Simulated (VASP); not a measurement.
# Ho3F2 (Pm-3m) in VASP: further runs

The runs below take Ho3F2 through single point, relaxation of cell and atoms, with PBE.

Everything below comes from runs of VASP 6.6.1. Logs are shortened: lines on timing, memory, paths and dates and some standing lists are left out, and cuts for length are marked.

## (1) The cell of the first run

Symmetry: Pm-3m, No. 221, cubic system. Conventional cell: a = 4.605 Å, b = 4.605 Å, c = 4.605 Å, α = 90.00°, β = 90.00°, γ = 90.00°. Within 3.0 Å of Ho (site symmetry 4/mmm) lie 2 F at 2.30 Å. F (site symmetry m-3m) has 12 Ho at 3.26 Å and 8 F at 3.99 Å within 4.3 Å. Within 3.0 Å of F (site symmetry m-3m) lie 6 Ho at 2.30 Å.

The cell was generated, and may not be a known phase.

## (2) Single point, PBE

File INCAR:

```
ALGO = Normal ; EDIFF = 1E-6
ENCUT = 600 ; GGA = PE
GGA_COMPAT = False ; ISIF = 2
ISMEAR = 0 ; LASPH = True
LCHARG = False ; LMAXMIX = 6
LREAL = False ; LWAVE = False
NBANDS = 28 ; NELM = 200
PREC = Accurate ; SIGMA = 0.1
```

File KPOINTS:

```
k-points
0
Gamma
  4 4 4
```

File POSCAR:

```
Ho3F2
1.0
    4.6052104600      0.0000000000      0.0000000000
    0.0000000000      4.6052104600      0.0000000000
    0.0000000000      0.0000000000      4.6052104600
Ho F
3 2
Direct
    0.5000000000      0.0000000000      0.0000000000
    0.0000000000      0.5000000000      0.0000000000
    0.0000000000      0.0000000000      0.5000000000
    0.5000000000      0.5000000000      0.5000000000
    0.0000000000      0.0000000000      0.0000000000
```

Potentials or basis: VASP PAW PBE potentials, release 64 (Ho_3, F), 4f in core.

The run is started by

```bash
> cat potpaw_PBE.64/Ho_3/POTCAR potpaw_PBE.64/F/POTCAR > POTCAR
> mpirun -np 1 vasp_std > vasp.out
```

OUTCAR:

```text
EDIFF = 1E-6
   ENCUT = 600
   GGA = PE
   ISIF = 2
   ISMEAR = 0
   LASPH = True
   LREAL = False
   NELM = 200
   PREC = Accurate

 ion  position               nearest neighbor table
   1  0.500  0.000  0.000-   5 2.30   5 2.30   2 3.26   3 3.26   2 3.26   2 3.26   3 3.26   3 3.26
                             3 3.26   2 3.26
   2  0.000  0.500  0.000-   5 2.30   5 2.30   1 3.26   3 3.26   1 3.26   3 3.26   3 3.26   3 3.26
                             1 3.26   1 3.26
   3  0.000  0.000  0.500-   5 2.30   5 2.30   1 3.26   1 3.26   2 3.26   2 3.26   2 3.26   2 3.26
                             1 3.26   1 3.26
   4  0.500  0.500  0.500-
   5  0.000  0.000  0.000-   1 2.30   2 2.30   3 2.30   3 2.30   2 2.30   1 2.30

  LATTYP: Found a simple cubic cell.
 ALAT       =     4.6052104600

  Lattice vectors:

 A1 = (   4.6052104600,   0.0000000000,   0.0000000000)
 A2 = (   0.0000000000,   4.6052104600,   0.0000000000)
 A3 = (   0.0000000000,   0.0000000000,   4.6052104600)

Analysis of symmetry for initial positions (statically):
=====================================================================
 Subroutine PRICEL returns:
 Original cell was already a primitive cell.

 Routine SETGRP: Setting up the symmetry group for a
 simple cubic supercell.

 Subroutine GETGRP returns: Found 48 space group operations
 (whereof 48 operations were pure point group operations)
 out of a pool of 48 trial point group operations.

The static configuration has the point symmetry O_h .

Analysis of symmetry for dynamics (positions and initial velocities):
=====================================================================
 Subroutine PRICEL returns:
 Original cell was already a primitive cell.

 Routine SETGRP: Setting up the symmetry group for a
 simple cubic supercell.

 Subroutine GETGRP returns: Found 48 space group operations
 (whereof 48 operations were pure point group operations)
 out of a pool of 48 trial point group operations.

The dynamic configuration has the point symmetry O_h .

 Subroutine INISYM returns: Found 48 space group operations
 (whereof 48 operations are pure point group operations),
 and found     1 'primitive' translations

----------------------------------------------------------------------------------------

                                     Primitive cell

  volume of cell :      97.6671

  direct lattice vectors                    reciprocal lattice vectors
     4.605210460  0.000000000  0.000000000     0.217145342  0.000000000  0.000000000
     0.000000000  4.605210460  0.000000000     0.000000000  0.217145342  0.000000000
     0.000000000  0.000000000  4.605210460     0.000000000  0.000000000  0.217145342

  length of vectors
     4.605210460  4.605210460  4.605210460     0.217145342  0.217145342  0.217145342

  position of ions in fractional coordinates (direct lattice)
     0.500000000  0.000000000  0.000000000
     0.000000000  0.500000000  0.000000000
     0.000000000  0.000000000  0.500000000
     0.500000000  0.500000000  0.500000000
     0.000000000  0.000000000  0.000000000

  ion indices of the primitive-cell ions
   primitive index   ion index
                 1           1
                 2           2
                 3           3
                 4           4
                 5           5

----------------------------------------------------------------------------------------

 KPOINTS: k-points

Automatic generation of k-mesh.
 Grid dimensions read from file:
 generate k-points for:    4    4    4

 Generating k-lattice:

  Cartesian coordinates                     Fractional coordinates (reciprocal lattice)
     0.054286335  0.000000000  0.000000000     0.250000000  0.000000000  0.000000000
     0.000000000  0.054286335  0.000000000     0.000000000  0.250000000  0.000000000
     0.000000000  0.000000000  0.054286335     0.000000000  0.000000000  0.250000000

  Length of vectors
     0.054286335  0.054286335  0.054286335

  Shift w.r.t. Gamma in fractional coordinates (k-lattice)
     0.000000000  0.000000000  0.000000000

 Subroutine IBZKPT returns following result:
 ===========================================

 Found     10 irreducible k-points:

 Following reciprocal coordinates:
            Coordinates               Weight
  0.000000  0.000000  0.000000      1.000000
  0.250000  0.000000  0.000000      6.000000
  0.500000  0.000000  0.000000      3.000000
  0.250000  0.250000  0.000000     12.000000
  0.500000  0.250000  0.000000     12.000000
  0.500000  0.500000  0.000000      3.000000
  0.250000  0.250000  0.250000      8.000000
  0.500000  0.250000  0.250000     12.000000
  0.500000  0.500000  0.250000      6.000000
  0.500000  0.500000  0.500000      1.000000
   k-points           NKPTS =     10   k-points in BZ     NKDIM =     10   number of bands    NBANDS=     28
   number of dos      NEDOS =    301   number of ions     NIONS =      5
   total plane-waves  NPLWV =  64000
   dimension x,y,z NGX =    40 NGY =   40 NGZ =   40
   dimension x,y,z NGXF=    80 NGYF=   80 NGZF=   80
   ions per type =               3   2
   NGX,Y,Z   is equivalent  to a cutoff of  14.44, 14.44, 14.44 a.u.
   NGXF,Y,Z  is equivalent  to a cutoff of  28.88, 28.88, 28.88 a.u.
 SYSTEM =  unknown system
   PREC   = accura    normal or accurate (medium, high low for compatibility)
   ISTART =      0    job   : 0-new  1-cont  2-samecut
   ICHARG =      2    charge: 1-file 2-atom 10-const
   ISPIN  =      1    spin polarized calculation?
   LNONCOLLINEAR =      F non collinear calculations
   LSORBIT =      F    spin-orbit coupling
   LASPH  =      T    aspherical Exc in radial PAW
   ENCUT  =  600.0 eV  44.10 Ry    6.64 a.u.   9.20  9.20  9.20*2*pi/ulx,y,z
   NELM   =    200;   NELMIN=  2; NELMDL= -5     # of ELM steps
   EDIFF  = 0.1E-05   stopping-criterion for ELM
   LREAL  =      F    real-space projection
[... 7 lines left out ...]
   TEBEG  =    0.0;   TEEND  =   0.0 temperature during run
   PSTRESS=    0.0 pullay stress
   NELECT =      41.0000    total number of electrons
   NUPDOWN=      -1.0000    fix difference up-down
   EMIN   =  10.00;   EMAX   =-10.00  energy-range for DOS
   EFERMI =   0.00;   METHOD = LEGACY
   ISMEAR =     0;   SIGMA  =   0.10  broadening in eV -4-tet -1-fermi 0-gaus
   EFERMI_NEDOS =   21; number of points for ismear=-14 and -15
   IALGO  =     38    algorithm
   IMIX   =      4    mixing-type and parameters
     AMIX     =   0.40;   BMIX     =  1.00
     AMIX_MAG =   1.60;   BMIX_MAG =  1.00
  volume/ion in A,a.u.               =      19.53       131.82
  Fermi-wavevector in a.u.,A,eV,Ry     =   1.225801  2.316428 20.443952  1.502588
  Thomas-Fermi vector in A             =   2.360825
   LORBIT       =      0    0 simple, 1 ext, 2 COOP (PROOUT), +10 PAW based schemes
   GGA     = PE    functional components
   LHFCALC =     F    Hartree Fock is set to
   AEXX    =    0.0000 exact exchange contribution
   IVDW    =     0    specifies the selected vdW correction
   LEPSILON=     F    determine dielectric tensor
   LRPA    =     F    only Hartree local field effects (RPA)
 non-spin polarized calculation
 Gauss-broadening in eV      SIGMA  =   0.10
  energy-cutoff  :      600.00
  volume of cell :       97.67
 maximum number of plane-waves:      3294
 NGX is ok and might be reduce to    40
   NGX = 19   NGY = 19   NGZ = 19

 number of electron      41.0000000 magnetization

 Free energy of the ion-electron system (eV)
  ---------------------------------------------------
  ext. energy  EPLUGINS =         0.00000000
  ---------------------------------------------------
  free energy    TOTEN  =       -21.17785397 eV

  energy without entropy =      -21.16151975  energy(sigma->0) =      -21.16968686

 E-fermi :   3.7819     XC(G=0): -10.4172

 val. band max:        3.7139048127   @ k =   0.2500   0.2500   0.2500
 cond. band min:       3.8134418262   @ k =   0.5000   0.5000   0.2500
 fundamental gap:      0.0995370135
 Fermi energy:         3.7818839564

 k-point     1 :       0.0000    0.0000    0.0000
  band No.  band energies     occupation
      1     -24.7366      2.00000
      2     -20.9911      2.00000
      3     -20.9911      2.00000
      4     -20.9911      2.00000
      5     -20.1315      2.00000
      6     -20.1315      2.00000
[... 20 lines left out ...]
     27       7.6316      0.00000
     28       8.8352      0.00000

 k-point     2 :       0.2500    0.0000    0.0000
  band No.  band energies     occupation
      1     -24.9204      2.00000
      2     -20.9292      2.00000
      3     -20.9292      2.00000
      4     -20.6543      2.00000
      5     -20.1625      2.00000
      6     -20.1625      2.00000
[... 20 lines left out ...]
     27       7.3696      0.00000
     28       7.8443      0.00000

 k-point     3 :       0.5000    0.0000    0.0000
  band No.  band energies     occupation
      1     -25.0816      2.00000
      2     -20.8547      2.00000
      3     -20.8547      2.00000
      4     -20.3599      2.00000
      5     -20.2190      2.00000
      6     -20.2190      2.00000
[... 20 lines left out ...]
     27       6.4777      0.00000
     28       7.0668      0.00000

 k-point     4 :       0.2500    0.2500    0.0000
  band No.  band energies     occupation
      1     -25.0952      2.00000
      2     -20.8636      2.00000
      3     -20.6308      2.00000
      4     -20.6130      2.00000
      5     -20.2920      2.00000
      6     -20.1745      2.00000
[... 144 lines left out ...]
     27       6.8281      0.00000
     28       7.5721      0.00000

 k-point     9 :       0.5000    0.5000    0.2500
  band No.  band energies     occupation
      1     -25.5582      2.00000
      2     -20.6212      2.00000
      3     -20.4998      2.00000
      4     -20.4998      2.00000
      5     -20.3741      2.00000
      6     -20.1212      2.00000
[... 20 lines left out ...]
     27       6.6972      0.00000
     28       7.6644      0.00000

 k-point    10 :       0.5000    0.5000    0.5000
  band No.  band energies     occupation
      1     -25.7006      2.00000
      2     -20.6099      2.00000
      3     -20.6099      2.00000
      4     -20.6099      2.00000
      5     -20.1204      2.00000
      6     -20.1204      2.00000
[... 20 lines left out ...]
     27       7.3864      0.00000
     28       8.6947      0.00000

------------------------ aborting loop because EDIFF is reached ----------------------------------------

  FORCE on cell =-STRESS in cart. coord.  units (eV):
  Direction    XX          YY          ZZ          XY          YZ          ZX
  --------------------------------------------------------------------------------------
  -------------------------------------------------------------------------------------
  Total        5.2300082      5.2300082      5.2300082     -0.0000000      0.0000000      0.0000000
  in kB       85.7954992     85.7954992     85.7954992     -0.0000000      0.0000000      0.0000000
  external PRESSURE =      85.7954992 kB  Pullay stress =       0.0000000 kB

 VOLUME and BASIS-vectors are now :
 -----------------------------------------------------------------------------
  energy-cutoff  :      600.00
  volume of cell :       97.67
      direct lattice vectors                 reciprocal lattice vectors
     4.605210460  0.000000000  0.000000000     0.217145342  0.000000000  0.000000000
     0.000000000  4.605210460  0.000000000     0.000000000  0.217145342  0.000000000
     0.000000000  0.000000000  4.605210460     0.000000000  0.000000000  0.217145342

 POSITION                                       TOTAL-FORCE (eV/Angst)
 -----------------------------------------------------------------------------------
      2.30261      0.00000      0.00000         0.000000      0.000000      0.000000
      0.00000      2.30261      0.00000         0.000000      0.000000      0.000000
      0.00000      0.00000      2.30261         0.000000      0.000000      0.000000
      2.30261      2.30261      2.30261         0.000000      0.000000      0.000000
      0.00000      0.00000      0.00000         0.000000      0.000000      0.000000
 -----------------------------------------------------------------------------------
    total drift:                                0.000000      0.000000     -0.000000

  FREE ENERGIE OF THE ION-ELECTRON SYSTEM (eV)
  ---------------------------------------------------
  free  energy   TOTEN  =       -21.1778539698 eV

  energy  without entropy=      -21.1615197541  energy(sigma->0) =      -21.16968686
```

Wall time 29 s (1 thread of Intel Xeon Platinum 8488C (Sapphire Rapids), shared host); peak memory 0.24 GiB.

What came out:

| Quantity | Value |
| --- | --- |
| Free energy | -21.1779 eV |
| Pressure | 8.6 GPa |
| Band gap on the k mesh | zero (an odd number of electrons rules out a gap without spin polarisation) |

Levels at points of the mesh, in eV from the Fermi level:
| k point | band 18 | band 19 | band 20 | band 21 | band 22 | band 23 |
| --- | --- | --- | --- | --- | --- | --- |
| (0.00, 0.00, 0.00) | -3.41 | -1.17 | -1.17 | -1.17 | -0.94 | -0.94 |
| (0.50, 0.00, 0.00) | -0.86 | -0.81 | -0.79 | 0.85 | 0.85 | 0.88 |
| (0.50, 0.50, 0.00) | 0.33 | 0.33 | 0.91 | 1.29 | 1.29 | 1.29 |
| (0.50, 0.50, 0.50) | -0.59 | -0.46 | -0.46 | -0.46 | 1.62 | 1.62 |

Caveat: the cell stands under pressure; spin-orbit coupling is left out, which moves the levels of the heavy elements; the 4f electrons are frozen in the core, so they carry no moment and show no levels; the run has no spin polarisation.

## (3) Single point, PBE

This run uses another cell than the first one, of 22.53 Å³/atom.

File INCAR:

```
  PREC = Accurate
  ENCUT = 600
  EDIFF = 1E-6
  ISMEAR = 0
  SIGMA = 0.1
  LREAL = False
  LASPH = True
  NELM = 200
  ALGO = Normal
  ISIF = 2
  LWAVE = False
  LCHARG = False
  GGA = PE
  NBANDS = 28
  GGA_COMPAT = False
  LMAXMIX = 6
```

File KPOINTS:

```
Automatic mesh
0
Gamma
  4 4 4
```

POSCAR, as its differences from that of step 2:

```diff
@@ -2,5 +2,5 @@
 1.0
-    4.6052104600      0.0000000000      0.0000000000
-    0.0000000000      4.6052104600      0.0000000000
-    0.0000000000      0.0000000000      4.6052104600
+    4.8297144699      0.0000000000      0.0000000000
+    0.0000000000      4.8297144699      0.0000000000
+    0.0000000000      0.0000000000      4.8297144699
 Ho F
```

Potentials or basis: VASP PAW PBE potentials, release 64 (Ho_3, F), 4f in core.

The run is started by

```bash
> cat potpaw_PBE.64/Ho_3/POTCAR potpaw_PBE.64/F/POTCAR > POTCAR
> mpirun -np 1 vasp_std > vasp.out
```

It took 29 s on 1 thread of Intel Xeon Platinum 8488C (Sapphire Rapids), shared host; peak memory 0.25 GiB.

The run converged. Its results:

- Free energy: -21.5660 eV
- Pressure: 0.4 GPa
- Band gap on the k mesh: zero (an odd number of electrons rules out a gap without spin polarisation)

Levels at points of the mesh, in eV from the Fermi level:
```tsv
k point	band 19	band 20	band 21	band 22	band 23	band 24
(0.00, 0.00, 0.00)	-0.89	-0.89	-0.89	-0.79	-0.79	1.39
(0.50, 0.00, 0.00)	-1.04	-0.57	0.73	0.73	0.78	1.28
(0.50, 0.50, 0.00)	0.04	0.67	0.86	1.11	1.11	1.14
(0.50, 0.50, 0.50)	-0.56	-0.56	-0.41	1.46	1.46	1.46
```

Caveat: spin-orbit coupling is left out, which moves the levels of the heavy elements; the 4f electrons are frozen in the core, so they carry no moment and show no levels; the run has no spin polarisation. Spin polarisation is off, so any magnetic state and its effect on volume and gap are missing.

## (4) Relaxation of cell and atoms, PBE

File INCAR:

```
PREC = Accurate
ENCUT = 600
EDIFF = 1E-7
ISMEAR = 0
SIGMA = 0.1
LREAL = F
LASPH = T
NELM = 200
ALGO = Normal
ISIF = 3
LWAVE = F
LCHARG = F
GGA = PE
IBRION = 2
NSW = 90
EDIFFG = -0.04
GGA_COMPAT = F
NELMIN = 4
LMAXMIX = 6
```

KPOINTS is that of step 3.

POSCAR, as its differences from that of step 3:

```diff
@@ -2,5 +2,5 @@
 1.0
-    4.8297144699      0.0000000000      0.0000000000
-    0.0000000000      4.8297144699      0.0000000000
-    0.0000000000      0.0000000000      4.8297144699
+    4.6052104600      0.0000000000      0.0000000000
+    0.0000000000      4.6052104600      0.0000000000
+    0.0000000000      0.0000000000      4.6052104600
 Ho F
```

The run is started by

```bash
> cat potpaw_PBE.64/Ho_3/POTCAR potpaw_PBE.64/F/POTCAR > POTCAR
> mpirun -np 1 vasp_std > vasp.out
```

It took 50 s on 1 thread of Intel Xeon Platinum 8488C (Sapphire Rapids), shared host; peak memory 0.24 GiB.

The run converged. Its results:

| Quantity | Value |
| --- | --- |
| Free energy | -21.5557 eV |
| Relaxed volume | 22.64 Å³/atom |
| Relaxed cell | a = 4.838 Å, b = 4.838 Å, c = 4.838 Å, α = 90.00°, β = 90.00°, γ = 90.00° |
| Space group after relaxing (to 0.1 Å) | Pm-3m (No. 221) |
| Energy gained by relaxing | 75.6 meV/atom |
| Ionic steps | 2 |
| Pressure after relaxing | 0.3 GPa |
| Band gap on the k mesh | zero (an odd number of electrons rules out a gap without spin polarisation) |

Step by step:
```tsv
step	energy change (eV)	largest force (eV/Å)	pressure (GPa)	volume (Å³)
1	0.0000	0.0000	8.58	97.67
2	-0.3779	0.0000	0.27	113.22
```

Final structure:
```xyz
5
Lattice="4.8377 0.0000 0.0000 0.0000 4.8377 0.0000 0.0000 0.0000 4.8377" Properties=species:S:1:pos:R:3 pbc="T T T"
Ho    2.4188    0.0000    0.0000
Ho    0.0000    2.4188    0.0000
Ho    0.0000    0.0000    2.4188
F     2.4188    2.4188    2.4188
F     0.0000    0.0000    0.0000
```

Levels at points of the mesh, in eV from the Fermi level:
```csv
k point,band 19,band 20,band 21,band 22,band 23,band 24
"(0.00, 0.00, 0.00)",-0.88,-0.88,-0.88,-0.79,-0.79,1.37
"(0.50, 0.00, 0.00)",-1.04,-0.56,0.73,0.73,0.78,1.27
"(0.50, 0.50, 0.00)",0.03,0.66,1.06,1.10,1.11,1.13
"(0.50, 0.50, 0.50)",-0.56,-0.56,-0.40,1.46,1.46,1.46
```

Caveat: the volume moved by over 15 % at a fixed basis, so the end points are rough; spin-orbit coupling is left out, which moves the levels of the heavy elements; the 4f electrons are frozen in the core, so they carry no moment and show no levels; the run has no spin polarisation. Spin polarisation is off, so any magnetic state and its effect on volume and gap are missing.

## (5) The runs side by side

```csv
task,cell,gap on the mesh (eV),pressure (GPa)
single point,"a = 4.605 Å, 5 atoms",none,8.6
single point,"a = 4.830 Å, 5 atoms",none,0.4
relaxation of cell and atoms,"relaxed from a = 4.605 Å, 5 atoms",none,0.3
```

Alike in all rows: level PBE; potentials or basis VASP PAW PBE potentials, release 64 (Ho_3, F), 4f in core; no spin polarisation; k mesh 4 × 4 × 4; cutoff (eV) 600; smearing gaussian 0.1 eV.

Caveats: spin-orbit coupling is left out, which moves the levels of the heavy elements; the 4f electrons are frozen in the core, so they carry no moment and show no levels; the run has no spin polarisation; the cell stands under pressure (at least some runs); the volume moved by over 15 % at a fixed basis, so the end points are rough (at least some runs).

Total energies depend on the potentials used, so only differences within one code and one set of settings carry meaning.

The gap in the log of VASP goes by the Fermi energy; the results here count the filled bands.